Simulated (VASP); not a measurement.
A run of VASP 6.6.1 is set up as follows.

Contents of INCAR:

```
SYSTEM = SiS2
PREC = Accurate ; ENCUT = 400
EDIFF = 1E-6 ; ISMEAR = 1
SIGMA = 0.001 ; LREAL = .FALSE.
LASPH = .TRUE. ; NELM = 120
ALGO = Normal ; ISIF = 2
LWAVE = .FALSE. ; LCHARG = .TRUE.
LDIPOL = .TRUE. ; IDIPOL = 3
DIPOL = 0.5 0.5 0.311 ; GGA = PE
LELF = .TRUE. ; LVHAR = .TRUE.
LVACPOTAV = .TRUE. ; NBANDS = 15
GGA_COMPAT = .FALSE. ; NELMDL = -8
```

KPOINTS

```
Automatic mesh
0
G
  6 6 1
  0 0 0
```

Contents of POSCAR:

```
SiS2
1.0
    3.2881835112      0.0000000000      0.0000000000
   -1.6440917556      2.8476504530      0.0000000000
    0.0000000000      0.0000000000     28.9831125280
Si S
1 2
Direct
    0.0000000000      0.0000000000      0.3105256549
    0.3333333333      0.6666666667      0.3557662750
    0.6666666667      0.3333333333      0.2652850348
```

Potentials or basis: VASP PAW PBE potentials, release 64 (Si, S).

Launch:

```sh
$ cat potpaw_PBE.64/Si/POTCAR potpaw_PBE.64/S/POTCAR > POTCAR
$ mpirun -np 1 vasp_std > vasp.out
```

Problem. Estimate the largest force.

Solution. 0.200 eV/Å.

Problem. Estimate the band gap on the k mesh.

Solution. 1.44 eV (least direct gap 2.02 eV).

Forces in eV/Å, atoms in the order of the input:
```
Si   0.000  0.000  0.000
S    0.000  0.000  0.200
S    0.000  0.000 -0.200
```

The PBE single point behind this (3 atoms in its input) took 1.8 min on one MPI rank of Intel Xeon 8481C. The host was shared with other jobs, which can slow a run.
